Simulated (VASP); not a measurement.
Input of a VASP 6.6.1 run:

Contents of POSCAR:

```
ZnS
1.0
    0.0000000000      2.6011744680      2.6011744680
    2.6011744680      0.0000000000      2.6011744680
    2.6011744680      2.6011744680      0.0000000000
Zn S
1 1
Direct
    0.2500000000      0.2500000000      0.2500000000
    0.0000000000      0.0000000000      0.0000000000
```

INCAR.step1

```
SYSTEM = ZnS
PREC = Accurate
ENCUT = 550
ISMEAR = 0
SIGMA = 0.02
LREAL = .FALSE.
LASPH = .TRUE.
NELM = 120
NBANDS = 16
GGA = PE
ALGO = Normal
EDIFF = 1E-5
LWAVE = .TRUE.
LCHARG = .FALSE.
GGA_COMPAT = .FALSE.
```

INCAR.step2

```
SYSTEM = ZnS
PREC = Accurate
ENCUT = 550
EDIFF = 1E-6
ISMEAR = 0
SIGMA = 0.02
LREAL = .FALSE.
LASPH = .TRUE.
NELM = 120
ALGO = Normal
ISIF = 2
LWAVE = .FALSE.
LCHARG = .TRUE.
METAGGA = R2SCAN
LMIXTAU = .TRUE.
LUSE_VDW = .TRUE.
IVDW_NL = 2
BPARAM = 11.95
CPARAM = 0.0093
LELF = .TRUE.
LVHAR = .TRUE.
NBANDS = 16
ISTART = 1
GGA_COMPAT = .FALSE.
```

KPOINTS

```
Automatic mesh
0
G
  8 8 8
  0 0 0
```

Potentials or basis: VASP PAW PBE potentials, release 64 (Zn, S).

Command:

```sh
$ cat potpaw_PBE.64/Zn/POTCAR potpaw_PBE.64/S/POTCAR > POTCAR
$ cp INCAR.step1 INCAR
$ mpirun -np 1 vasp_std > vasp.out
$ cp INCAR.step2 INCAR
$ mpirun -np 1 vasp_std > vasp.out
```

**Question.** Predict the band gap on the k mesh.

**Answer.** 3.17 eV.

**Question.** Predict the pressure.

**Answer.** 9.6 GPa.

Caveat: the cell stands under pressure; the PAW data sets were made with another functional, which shifts forces and pressure a little. A k mesh can miss the band edges.

Cost: the VASP run behind this (2 atoms in its input) needed 1.9 min on one MPI rank of Intel Xeon (Emerald Rapids). The host was shared with other jobs, which can slow a run.
